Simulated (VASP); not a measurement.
A run of VASP 6.6.1:

Contents of INCAR:

```
SYSTEM = LiH
ALGO     = Normal         ! electronic algorithm
EDIFF    = 1E-6           ! SCF threshold, eV
ENCUT    = 750            ! plane-wave cutoff, eV
GGA      = PE             ! functional
GGA_COMPAT= .FALSE.      
ISIF     = 2              ! what is computed and relaxed
ISMEAR   = 0              ! smearing method
LASPH    = .TRUE.         ! aspherical terms in the spheres
LCHARG   = .TRUE.         ! write CHGCAR
LELF     = .TRUE.         ! ELF
LREAL    = .FALSE.        ! projectors in reciprocal space
LVHAR    = .TRUE.       
LWAVE    = .FALSE.        ! write WAVECAR
NBANDS   = 9              ! bands
NELM     = 120            ! most SCF steps
PREC     = Accurate       ! precision mode
SIGMA    = 0.01           ! smearing width, eV
```

File KPOINTS:

```
k-points
0
G
  6 6 6
  0 0 0
```

POSCAR

```
LiH
1.0
    0.0000000000      2.0367500000      2.0367500000
    2.0367500000      0.0000000000      2.0367500000
    2.0367500000      2.0367500000      0.0000000000
Li H
1 1
Direct
    0.0000000000      0.0000000000      0.0000000000
    0.5000000000      0.5000000000      0.5000000000
```

Potentials or basis: VASP PAW PBE potentials, release 64 (Li_sv, H).

Command:

```console
$ cat potpaw_PBE.64/Li_sv/POTCAR potpaw_PBE.64/H/POTCAR > POTCAR
$ mpirun -np 1 vasp_std > vasp.out
```

Hardware: 1 thread of Intel(R) Xeon(R) Processor (Emerald Rapids), on a shared host.

Task: How long does it take, and how much memory?

Result: Run time: 7.3 s on 1 thread of Intel(R) Xeon(R) Processor (Emerald Rapids), with other jobs on the host, peak memory 0.15 GiB. Counts: scf iterations 11, k points 16.
